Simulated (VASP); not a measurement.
A run of VASP 6.6.1:

The input INCAR:

```
PREC     = Accurate       # precision mode
ENCUT    = 600            # plane-wave cutoff, eV
EDIFF    = 1E-6           # SCF threshold, eV
ISMEAR   = -1             # smearing method
SIGMA    = 0.15           # smearing width, eV
LREAL    = False          # projectors in reciprocal space
LASPH    = True           # aspherical terms in the spheres
NELM     = 120            # most SCF steps
ALGO     = Normal         # electronic algorithm
ISIF     = 2              # what is computed and relaxed
LWAVE    = False          # write WAVECAR
LCHARG   = False          # write CHGCAR
NBANDS   = 14             # bands
GGA_COMPAT= False
```

File KPOINTS:

```
regular mesh
0
Gamma
  14 14 14
```

Contents of POSCAR:

```
HfC
1.0
    2.8050000000      0.0000000000      0.0000000000
    0.0000000000      2.8050000000      0.0000000000
    0.0000000000      0.0000000000      2.8050000000
Hf C
1 1
Direct
    0.0000000000      0.0000000000      0.0000000000
    0.5000000000      0.5000000000      0.5000000000
```

Potentials or basis: VASP PAW LDA potentials, release 64 (Hf_pv, C).

Run with:

```bash
$ cat potpaw_LDA.64/Hf_pv/POTCAR potpaw_LDA.64/C/POTCAR > POTCAR
$ mpirun -np 1 vasp_std > vasp.out
```

Hardware: 1 thread of Intel(R) Xeon(R) Processor (Emerald Rapids), on a shared host.

Estimate the wall time of this run.

Run time: 20 s on 1 thread of Intel(R) Xeon(R) Processor (Emerald Rapids), with other jobs on the host, peak memory 0.16 GiB. Counts: scf iterations 12, k points 120.
